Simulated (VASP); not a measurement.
# V (Fm-3m) in VASP: a series of runs, part 2 of 2

VASP 6.6.1.

## (3) Single point, PBE, collinear spin, ferromagnetic start (13.27 Å³/atom)

This run uses another cell than the first one, of 13.27 Å³/atom.

File INCAR:

```
  ALGO = Normal
  EDIFF = 1E-7
  ENCUT = 520
  GGA = PE
  ISIF = 2
  ISMEAR = -1
  ISPIN = 2
  LASPH = T
  LCHARG = F
  LMAXMIX = 4
  LORBIT = 11
  LREAL = F
  LWAVE = F
  MAGMOM = 1.5
  NBANDS = 16
  NELM = 150
  PREC = Accurate
  SIGMA = 0.05
```

File KPOINTS:

```
k-points
0
Gamma
  16 16 16
```

File POSCAR:

```
V
1.0
    0.0000000000      1.8790748773      1.8790748773
    1.8790748773      0.0000000000      1.8790748773
    1.8790748773      1.8790748773      0.0000000000
V
1
Direct
    0.0000000000      0.0000000000      0.0000000000
```

Potentials or basis: VASP PAW PBE potentials, release 64 (V_sv).

Run with:

```bash
cat potpaw_PBE.64/V_sv/POTCAR > POTCAR
mpirun -np 1 vasp_std > vasp.out
```

OUTCAR:

```text
EDIFF = 1E-7
   ENCUT = 520
   GGA = PE
   ISIF = 2
   ISMEAR = -1
   ISPIN = 2
   LASPH = T
   LORBIT = 11
   LREAL = F
   NELM = 150
   PREC = Accurate

 ion  position               nearest neighbor table
   1  0.000  0.000  0.000-

  LATTYP: Found a face centered cubic cell.
 ALAT       =     3.7581497546

  Lattice vectors:

 A1 = (   0.0000000000,   1.8790748773,   1.8790748773)
 A2 = (   1.8790748773,   0.0000000000,   1.8790748773)
 A3 = (   1.8790748773,   1.8790748773,   0.0000000000)

Analysis of symmetry for initial positions (statically):
=====================================================================
 Subroutine PRICEL returns:
 Original cell was already a primitive cell.

 Routine SETGRP: Setting up the symmetry group for a
 face centered cubic supercell.

 Subroutine GETGRP returns: Found 48 space group operations
 (whereof 48 operations were pure point group operations)
 out of a pool of 48 trial point group operations.

The static configuration has the point symmetry O_h .

Analysis of symmetry for dynamics (positions and initial velocities):
=====================================================================
 Subroutine PRICEL returns:
 Original cell was already a primitive cell.

 Routine SETGRP: Setting up the symmetry group for a
 face centered cubic supercell.

 Subroutine GETGRP returns: Found 48 space group operations
 (whereof 48 operations were pure point group operations)
 out of a pool of 48 trial point group operations.

The dynamic configuration has the point symmetry O_h .

Analysis of structural, dynamic, and magnetic symmetry:
=====================================================================
 Subroutine PRICEL returns:
 Original cell was already a primitive cell.

 Routine SETGRP: Setting up the symmetry group for a
 face centered cubic supercell.

 Subroutine GETGRP returns: Found 48 space group operations
 (whereof 48 operations were pure point group operations)
 out of a pool of 48 trial point group operations.

The overall configuration has the point symmetry O_h .

 Subroutine INISYM returns: Found 48 space group operations
 (whereof 48 operations are pure point group operations),
 and found     1 'primitive' translations

----------------------------------------------------------------------------------------

                                     Primitive cell

  volume of cell :      13.2697

  direct lattice vectors                    reciprocal lattice vectors
     0.000000000  1.879074877  1.879074877    -0.266088385  0.266088385  0.266088385
     1.879074877  0.000000000  1.879074877     0.266088385 -0.266088385  0.266088385
     1.879074877  1.879074877  0.000000000     0.266088385  0.266088385 -0.266088385

  length of vectors
     2.657413176  2.657413176  2.657413176     0.460878603  0.460878603  0.460878603

  position of ions in fractional coordinates (direct lattice)
     0.000000000  0.000000000  0.000000000

  ion indices of the primitive-cell ions
   primitive index   ion index
                 1           1

----------------------------------------------------------------------------------------

 KPOINTS: k-points

[... 53 lines left out ...]
   dimension x,y,z NGXF=    40 NGYF=   40 NGZF=   40
   ions per type =               1
   NGX,Y,Z   is equivalent  to a cutoff of  12.51, 12.51, 12.51 a.u.
   NGXF,Y,Z  is equivalent  to a cutoff of  25.02, 25.02, 25.02 a.u.
 SYSTEM =  unknown system
   PREC   = accura    normal or accurate (medium, high low for compatibility)
   ISTART =      0    job   : 0-new  1-cont  2-samecut
   ICHARG =      2    charge: 1-file 2-atom 10-const
   ISPIN  =      2    spin polarized calculation?
   LNONCOLLINEAR =      F non collinear calculations
   LSORBIT =      F    spin-orbit coupling
   LASPH  =      T    aspherical Exc in radial PAW
   ENCUT  =  520.0 eV  38.22 Ry    6.18 a.u.   4.94  4.94  4.94*2*pi/ulx,y,z
   NELM   =    150;   NELMIN=  2; NELMDL= -5     # of ELM steps
   EDIFF  = 0.1E-06   stopping-criterion for ELM
   LREAL  =      F    real-space projection
   EDIFFG = 0.1E-05   stopping-criterion for IOM
   NSW    =      0    number of steps for IOM
   IBRION =     -1    ionic relax: 0-MD 1-quasi-New 2-CG
   NFREE  =      0    steps in history (QN), initial steepest desc. (CG)
   ISIF   =      2    stress and relaxation
   ISYM   =      2    0-nonsym 1-usesym 2-fastsym
   POTIM  = 0.5000    time-step for ionic-motion
   TEBEG  =    0.0;   TEEND  =   0.0 temperature during run
   PSTRESS=    0.0 pullay stress
   NELECT =      13.0000    total number of electrons
   NUPDOWN=      -1.0000    fix difference up-down
   EMIN   =  10.00;   EMAX   =-10.00  energy-range for DOS
   EFERMI =   0.00;   METHOD = LEGACY
   ISMEAR =    -1;   SIGMA  =   0.05  broadening in eV -4-tet -1-fermi 0-gaus
   EFERMI_NEDOS =   21; number of points for ismear=-14 and -15
   IALGO  =     38    algorithm
   IMIX   =      4    mixing-type and parameters
     AMIX     =   0.40;   BMIX     =  1.00
     AMIX_MAG =   1.60;   BMIX_MAG =  1.00
  volume/ion in A,a.u.               =      13.27        89.55
  Fermi-wavevector in a.u.,A,eV,Ry     =   1.625930  3.072562 35.969023  2.643649
  Thomas-Fermi vector in A             =   2.718973
   LORBIT       =     11    0 simple, 1 ext, 2 COOP (PROOUT), +10 PAW based schemes
   GGA     = PE    functional components
   LHFCALC =     F    Hartree Fock is set to
   AEXX    =    0.0000 exact exchange contribution
   IVDW    =     0    specifies the selected vdW correction
   LEPSILON=     F    determine dielectric tensor
   LRPA    =     F    only Hartree local field effects (RPA)
 spin polarized calculation
  energy-cutoff  :      520.00
  volume of cell :       13.27
 maximum number of plane-waves:       368
   NGX =  9   NGY =  9   NGZ =  9

 number of electron      13.0000009 magnetization      -0.0045320

 number of electron      13.0000009 magnetization       0.0010948

 Free energy of the ion-electron system (eV)
  ---------------------------------------------------
  ext. energy  EPLUGINS =         0.00000000
  ---------------------------------------------------
  free energy    TOTEN  =        -8.73813138 eV

  energy without entropy =       -8.72406187  energy(sigma->0) =       -8.73109662

 E-fermi :  10.2259     XC(G=0): -12.9884

 val. band max:       10.2216689982   @ k =  -0.3750   0.1250   0.0000
 cond. band min:      10.2419790238   @ k =   0.0625   0.0625   0.0000
 fundamental gap:      0.0203100257
 Fermi energy:        10.2258604270

 spin component 1

 k-point     1 :       0.0000    0.0000    0.0000
  band No.  band energies     occupation
      1     -53.8102      1.00000
      2     -27.0946      1.00000
      3     -27.0946      1.00000
      4     -27.0946      1.00000
      5       3.2791      1.00000
      6      10.3839      0.04063
[... 435 lines left out ...]
      5       3.6779      1.00000
      6      10.1573      0.79771
[... 8 lines left out ...]
     15      37.9699      0.00000
     16      39.3174      0.00000

 [... further k-points ...]

 spin component 2

 k-point     1 :       0.0000    0.0000    0.0000
  band No.  band energies     occupation
      1     -53.8092      1.00000
      2     -27.0936      1.00000
      3     -27.0936      1.00000
      4     -27.0936      1.00000
      5       3.2797      1.00000
      6      10.3848      0.03995
[... 435 lines left out ...]
      5       3.6784      1.00000
      6      10.1581      0.79485
[... 8 lines left out ...]
     15      37.9705      0.00000
     16      39.3181      0.00000

 [... further k-points ...]

------------------------ aborting loop because EDIFF is reached ----------------------------------------

  FORCE on cell =-STRESS in cart. coord.  units (eV):
  Direction    XX          YY          ZZ          XY          YZ          ZX
  --------------------------------------------------------------------------------------
  -------------------------------------------------------------------------------------
  Total        0.7632690      0.7632690      0.7632690     -0.0000000      0.0000000      0.0000000
  in kB       92.1564959     92.1564959     92.1564959     -0.0000000      0.0000000      0.0000000
  external PRESSURE =      92.1564959 kB  Pullay stress =       0.0000000 kB

 VOLUME and BASIS-vectors are now :
 -----------------------------------------------------------------------------
  energy-cutoff  :      520.00
  volume of cell :       13.27
      direct lattice vectors                 reciprocal lattice vectors
     0.000000000  1.879074877  1.879074877    -0.266088385  0.266088385  0.266088385
     1.879074877  0.000000000  1.879074877     0.266088385 -0.266088385  0.266088385
     1.879074877  1.879074877  0.000000000     0.266088385  0.266088385 -0.266088385

 POSITION                                       TOTAL-FORCE (eV/Angst)
 -----------------------------------------------------------------------------------
      0.00000      0.00000      0.00000         0.000000      0.000000      0.000000
 -----------------------------------------------------------------------------------
    total drift:                                0.000000      0.000000      0.000000

  FREE ENERGIE OF THE ION-ELECTRON SYSTEM (eV)
  ---------------------------------------------------
  free  energy   TOTEN  =        -8.7381313763 eV

  energy  without entropy=       -8.7240618693  energy(sigma->0) =       -8.73109662

 total charge

# of ion       s       p       d       tot
------------------------------------------
    1        2.355   6.240   3.074  11.669

 magnetization (x)

# of ion       s       p       d       tot
------------------------------------------
    1        0.000   0.000   0.001   0.001
```

OSZICAR:

```text
N       E                     dE             d eps       ncg     rms          rms(c)
DAV:   1     0.931260888901E+02    0.93126E+02   -0.64369E+03  9336   0.892E+02
DAV:   2    -0.824769076866E+01   -0.10137E+03   -0.97216E+02 10176   0.272E+02
DAV:   3    -0.976351120937E+01   -0.15158E+01   -0.15141E+01 10504   0.361E+01
DAV:   4    -0.976936973511E+01   -0.58585E-02   -0.58584E-02 11272   0.236E+00
DAV:   5    -0.976941967716E+01   -0.49942E-04   -0.49943E-04 10704   0.203E-01    0.192E+01
DAV:   6    -0.874694294733E+01    0.10225E+01   -0.16595E+00  9488   0.207E+01    0.259E+00
DAV:   7    -0.873991036654E+01    0.70326E-02   -0.54684E-02 10296   0.268E+00    0.181E+00
DAV:   8    -0.874099631452E+01   -0.10859E-02   -0.56898E-03  9888   0.869E-01    0.848E-01
DAV:   9    -0.873766289883E+01    0.33334E-02   -0.20285E-03 10808   0.528E-01    0.236E-01
DAV:  10    -0.873811363247E+01   -0.45073E-03   -0.54739E-04 10160   0.254E-01    0.313E-02
DAV:  11    -0.873812958859E+01   -0.15956E-04   -0.13331E-05 10072   0.402E-02    0.177E-02
DAV:  12    -0.873813127863E+01   -0.16900E-05   -0.36353E-06 10168   0.218E-02    0.432E-03
DAV:  13    -0.873813137631E+01   -0.97678E-07   -0.36417E-07 10240   0.555E-03
   1 F= -.87381314E+01 E0= -.87310966E+01  d E =-.140695E-01  mag=     0.0003
```

stdout:

```text
POSCAR found type information on POSCAR V
 POSCAR found :  1 types and       1 ions
 scaLAPACK will be used
 LDA part: xc-table for (Slater+PW92), standard interpolation
 POSCAR, INCAR and KPOINTS ok, starting setup
 FFT: planning ... GRIDC
 FFT: planning ... GRID_SOFT
 FFT: planning ... GRID
 WAVECAR not read
 entering main loop
```

Run time: 24 s. Hardware: 1 thread of Intel Xeon 6975P-C (Granite Rapids), shared host; peak memory 0.16 GiB.

What came out:

- Free energy: -8.7381 eV
- Pressure: 9.2 GPa
- Net moment: 0.00 μB per cell
- Valence electrons inside the program's atomic spheres: V 11.67

Caveat: the cell stands under pressure; the moments typed at the start vanished in this run.

## (4) Single point, PBE, collinear spin, ferromagnetic start (13.95 Å³/atom)

This run uses another cell than the first one, of 13.95 Å³/atom.

File INCAR:

```
SYSTEM = V
  PREC = Accurate
  ENCUT = 520
  EDIFF = 1E-6
  ISMEAR = -1
  SIGMA = 0.05
  LREAL = .False.
  LASPH = .True.
  NELM = 150
  ALGO = Normal
  ISIF = 2
  LWAVE = .False.
  LCHARG = .True.
  ISPIN = 2
  MAGMOM = 1.5
  LORBIT = 11
  LMAXMIX = 4
  GGA = PE
  LELF = .True.
  LVHAR = .True.
  NBANDS = 16
```

File KPOINTS:

```
Automatic mesh
0
Gamma
  16 16 16
  0 0 0
```

File POSCAR:

```
V
1.0
    0.0000000000      1.9106618673      1.9106618673
    1.9106618673      0.0000000000      1.9106618673
    1.9106618673      1.9106618673      0.0000000000
V
1
Direct
    0.0000000000      0.0000000000      0.0000000000
```

Potentials or basis: VASP PAW PBE potentials, release 64 (V_sv).

Run with:

```bash
cat potpaw_PBE.64/V_sv/POTCAR > POTCAR
mpirun -np 1 vasp_std > vasp.out
```

OUTCAR:

```text
SYSTEM = V
   PREC = Accurate
   ENCUT = 520
   EDIFF = 1E-6
   ISMEAR = -1
   LREAL = .False.
   LASPH = .True.
   NELM = 150
   ISIF = 2
   ISPIN = 2
   LORBIT = 11
   GGA = PE

 ion  position               nearest neighbor table
   1  0.000  0.000  0.000-

  LATTYP: Found a face centered cubic cell.
 ALAT       =     3.8213237346

  Lattice vectors:

 A1 = (   0.0000000000,   1.9106618673,   1.9106618673)
 A2 = (   1.9106618673,   0.0000000000,   1.9106618673)
 A3 = (   1.9106618673,   1.9106618673,   0.0000000000)

Analysis of symmetry for initial positions (statically):
=====================================================================
 Subroutine PRICEL returns:
 Original cell was already a primitive cell.

 Routine SETGRP: Setting up the symmetry group for a
 face centered cubic supercell.

 Subroutine GETGRP returns: Found 48 space group operations
 (whereof 48 operations were pure point group operations)
 out of a pool of 48 trial point group operations.

The static configuration has the point symmetry O_h .

Analysis of symmetry for dynamics (positions and initial velocities):
=====================================================================
 Subroutine PRICEL returns:
 Original cell was already a primitive cell.

 Routine SETGRP: Setting up the symmetry group for a
 face centered cubic supercell.

 Subroutine GETGRP returns: Found 48 space group operations
 (whereof 48 operations were pure point group operations)
 out of a pool of 48 trial point group operations.

The dynamic configuration has the point symmetry O_h .

Analysis of structural, dynamic, and magnetic symmetry:
=====================================================================
 Subroutine PRICEL returns:
 Original cell was already a primitive cell.

 Routine SETGRP: Setting up the symmetry group for a
 face centered cubic supercell.

 Subroutine GETGRP returns: Found 48 space group operations
 (whereof 48 operations were pure point group operations)
 out of a pool of 48 trial point group operations.

The overall configuration has the point symmetry O_h .

 Subroutine INISYM returns: Found 48 space group operations
[... 133 lines left out ...]

 number of electron      13.0000001 magnetization       0.0010578

 Free energy of the ion-electron system (eV)
  ---------------------------------------------------
  ext. energy  EPLUGINS =         0.00000000
  ---------------------------------------------------
  free energy    TOTEN  =        -8.75639462 eV

  energy without entropy =       -8.74192180  energy(sigma->0) =       -8.74915821

 E-fermi :   9.5840     XC(G=0): -12.7187

 val. band max:        9.5756980371   @ k =   0.3750   0.2500   0.1250
 cond. band min:       9.5860090949   @ k =   0.3750   0.1875   0.0625
 fundamental gap:      0.0103110578
 Fermi energy:         9.5839553153

 spin component 1

 k-point     1 :       0.0000    0.0000    0.0000
  band No.  band energies     occupation
      1     -54.4962      1.00000
      2     -27.8575      1.00000
      3     -27.8575      1.00000
      4     -27.8575      1.00000
      5       2.7706      1.00000
      6       9.7496      0.03514
[... 435 lines left out ...]
      5       3.1517      1.00000
      6       9.5391      0.71041
[... 8 lines left out ...]
     15      36.3956      0.00000
     16      37.6331      0.00000

 [... further k-points ...]

 spin component 2

 k-point     1 :       0.0000    0.0000    0.0000
  band No.  band energies     occupation
      1     -54.4952      1.00000
      2     -27.8565      1.00000
      3     -27.8565      1.00000
      4     -27.8565      1.00000
      5       2.7711      1.00000
      6       9.7504      0.03456
[... 435 lines left out ...]
      5       3.1522      1.00000
      6       9.5399      0.70690
[... 8 lines left out ...]
     15      36.3962      0.00000
     16      37.6337      0.00000

 [... further k-points ...]

------------------------ aborting loop because EDIFF is reached ----------------------------------------

  FORCE on cell =-STRESS in cart. coord.  units (eV):
  Direction    XX          YY          ZZ          XY          YZ          ZX
  --------------------------------------------------------------------------------------
  -------------------------------------------------------------------------------------
  Total       -0.0337838     -0.0337838     -0.0337838      0.0000000     -0.0000000      0.0000000
  in kB       -3.8800534     -3.8800534     -3.8800534      0.0000000     -0.0000000      0.0000000
  external PRESSURE =      -3.8800534 kB  Pullay stress =       0.0000000 kB

 VOLUME and BASIS-vectors are now :
 -----------------------------------------------------------------------------
  energy-cutoff  :      520.00
  volume of cell :       13.95
      direct lattice vectors                 reciprocal lattice vectors
     0.000000000  1.910661867  1.910661867    -0.261689422  0.261689422  0.261689422
     1.910661867  0.000000000  1.910661867     0.261689422 -0.261689422  0.261689422
     1.910661867  1.910661867  0.000000000     0.261689422  0.261689422 -0.261689422

 POSITION                                       TOTAL-FORCE (eV/Angst)
 -----------------------------------------------------------------------------------
      0.00000      0.00000      0.00000         0.000000     -0.000000      0.000000
 -----------------------------------------------------------------------------------
    total drift:                                0.000000      0.000000      0.000000

  FREE ENERGIE OF THE ION-ELECTRON SYSTEM (eV)
  ---------------------------------------------------
  free  energy   TOTEN  =        -8.7563946173 eV

  energy  without entropy=       -8.7419217956  energy(sigma->0) =       -8.74915821

 total charge

# of ion       s       p       d       tot
------------------------------------------
    1        2.340   6.224   3.020  11.583

 magnetization (x)

# of ion       s       p       d       tot
------------------------------------------
    1        0.000   0.000   0.001   0.001
```

OSZICAR:

```text
N       E                     dE             d eps       ncg     rms          rms(c)
DAV:   1     0.931511649825E+02    0.93151E+02   -0.64532E+03  9360   0.882E+02
DAV:   2    -0.835252035137E+01   -0.10150E+03   -0.97328E+02 10168   0.269E+02
DAV:   3    -0.987063194929E+01   -0.15181E+01   -0.15164E+01 10576   0.360E+01
DAV:   4    -0.987669813684E+01   -0.60662E-02   -0.60660E-02 11128   0.240E+00
DAV:   5    -0.987675290241E+01   -0.54766E-04   -0.54765E-04 10816   0.212E-01    0.180E+01
DAV:   6    -0.876141220617E+01    0.11153E+01   -0.17919E+00  9472   0.215E+01    0.211E+00
DAV:   7    -0.875906210332E+01    0.23501E-02   -0.52639E-02 10440   0.259E+00    0.165E+00
DAV:   8    -0.875880445772E+01    0.25765E-03   -0.58518E-03  9904   0.871E-01    0.861E-01
DAV:   9    -0.875590892188E+01    0.28955E-02   -0.19794E-03 11048   0.515E-01    0.216E-01
DAV:  10    -0.875637620982E+01   -0.46729E-03   -0.56724E-04 10104   0.251E-01    0.316E-02
DAV:  11    -0.875639281923E+01   -0.16609E-04   -0.12447E-05 10296   0.391E-02    0.175E-02
DAV:  12    -0.875639446765E+01   -0.16484E-05   -0.40828E-06 10064   0.230E-02    0.409E-03
DAV:  13    -0.875639461734E+01   -0.14969E-06   -0.37644E-07  6664   0.577E-03
   1 F= -.87563946E+01 E0= -.87491582E+01  d E =-.144728E-01  mag=     0.0003
```

stdout:

```text
POSCAR found type information on POSCAR V
 POSCAR found :  1 types and       1 ions
 scaLAPACK will be used
 LDA part: xc-table for (Slater+PW92), standard interpolation
 POSCAR, INCAR and KPOINTS ok, starting setup
 FFT: planning ... GRIDC
 FFT: planning ... GRID_SOFT
 FFT: planning ... GRID
 WAVECAR not read
 entering main loop
```

It took 23 s on 1 thread of Intel Xeon 6975P-C (Granite Rapids), shared host; peak memory 0.16 GiB.

Results:

```
Free energy                                           : -8.7564 eV
Pressure                                              : -0.4 GPa
Net moment                                            : 0.00 μB per cell
Valence electrons inside the program's atomic spheres : V 11.58
```

Caveat: the moments typed at the start vanished in this run.

## (5) Overview

| cell | gap on the mesh (eV) | pressure (GPa) | moment (μB) |
| --- | --- | --- | --- |
| a = 2.635 Å, angles 60.0°, 1 atom | none | 14.9 | 0.00 |
| a = 2.657 Å, angles 60.0°, 1 atom | none | 9.2 | 0.00 |
| a = 2.702 Å, angles 60.0°, 1 atom | none | -0.4 | 0.00 |

Alike in all rows: task single point; level PBE; potentials or basis VASP PAW PBE potentials, release 64 (V_sv); spin collinear, ferromagnetic start; k mesh 16 × 16 × 16; cutoff (eV) 520; smearing fermi-dirac 0.05 eV.

Caveats: the moments typed at the start vanished in this run; the cell stands under pressure (at least some runs).

Absolute energies hang on the potentials; compare differences alone.

The gap in the log of VASP goes by the Fermi energy; the results here count the filled bands.